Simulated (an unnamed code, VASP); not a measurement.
# One calculation of NiO, two programs

Contents of INCAR:

```
SYSTEM = NiO
  ALGO = Normal
  EDIFF = 1E-6
  ENCUT = 700
  GGA = PE
  GGA_COMPAT = .False.
  ISIF = 2
  ISMEAR = 0
  ISPIN = 2
  LASPH = .True.
  LCHARG = .False.
  LDAU = .True.
  LDAUJ = 0 0
  LDAUL = 2 -1
  LDAUPRINT = 1
  LDAUTYPE = 2
  LDAUU = 6.2 0
  LMAXMIX = 4
  LORBIT = 11
  LREAL = .False.
  LWAVE = .False.
  MAGMOM = 2 -2 0 0
  NBANDS = 36
  NELM = 200
  PREC = Accurate
  SIGMA = 0.05
```

Contents of KPOINTS:

```
k-points
0
Gamma
  6 6 6
  0 0 0
```

File POSCAR:

```
NiO
1.0
    0.0000000000      2.1337902789      2.1337902789
    2.1337902789      0.0000000000      2.1337902789
    4.2675805578      2.1337902789     -2.1337902789
Ni O
2 2
Direct
    0.0000000000      0.0000000000      0.0000000000
    0.5000000000      0.0000000000      0.5000000000
    0.7500000000      0.5000000000      0.2500000000
    1.2500000000      0.5000000000      0.7500000000
```

Input for the unnamed code:

```yaml
crystal:
  lattice:
    - [0.0, 2.1337902789, 2.1337902789]
    - [2.1337902789, 0.0, 2.1337902789]
    - [4.2675805578, 2.1337902789, -2.1337902789]
  atoms:
    - { symbol: Ni, position: [0.0, 0.0, 0.0], spin: 2.0 }
    - { symbol: O, position: [0.75, 0.5, 0.25] }
    - { symbol: Ni, position: [0.5, 0.0, 0.5], spin: -2.0 }
    - { symbol: O, position: [1.25, 0.5, 0.75] }
basis:
  ecutwfc: 420
  ecutrho_ratio: 4
kpoints:
  mp_grid: { grid: [6, 6, 6] }
hamiltonian:
  xc: pbe
  hubbard: { sites: [{ species: Ni, l: d, u_eff: 6.2 }] }
scf:
  occupations: { method: gaussian, width: 0.05 }
output:
  forces: true
  stress: true
  eigenvalues: true
  populations: true
  hubbard: { sites: [{ species: Ni, l: d }] }
magnetization:
  spin_polarized: true
```

Alike in both runs: task single point; functional PBE; k mesh 6 × 6 × 6; occupations gaussian, width 0.05 eV; collinear spin; Hubbard terms Ni d U = 6.2 eV.

|  | VASP | unnamed code |
| --- | --- | --- |
| version | VASP 6.6.1 | unnamed code |
| potentials or method | VASP PAW PBE potentials, release 64 (Ni_sv_GW, O) | scalar-relativistic, plane waves, PAW |
| plane-wave cutoff (eV) | 700 | 420 |
| valence electrons in the cell | 48 | 48 |

The unnamed code gave:

| Item | Value |
| --- | --- |
| gap on the k mesh at the Fermi level (eV) | 2.69 |
| least direct gap on the mesh (eV) | 3.44 |
| pressure (GPa) | -2.1 |
| net moment per atom (μB) | 0.00 |
| size of the moment on the site where the two differ most (μB) | 1.69 |

Problem. Which values does VASP return?

Solution. gap on the k mesh at the Fermi level (eV): 2.73; least direct gap on the mesh (eV): 3.39; pressure (GPa): -4.1; net moment per atom (μB): 0.00; size of the moment on the site where the two differ most (μB): 1.75.

Site moments also hang on the region over which each program counts them. The programs project onto different local orbitals, so the same U acts differently, and such runs can settle in different states.

The k mesh is coarse, so the values compare programs but aren't converged.

Time and hardware:

- unnamed code: 5.9 s of wall time on 4 threads of an Intel Xeon Platinum 8259CL (Skylake/Cascade Lake), started by `dft run input.yaml --threads 4 --pin off --max-ram 10240MiB --backend cpu --events-out ev --progress --plain --runs-dir out`.

Each time is that of a single run on a shared host, so it is rough. A run may also have computed things that aren't shown. The unnamed code was a development build. These times show the scale of the cost.
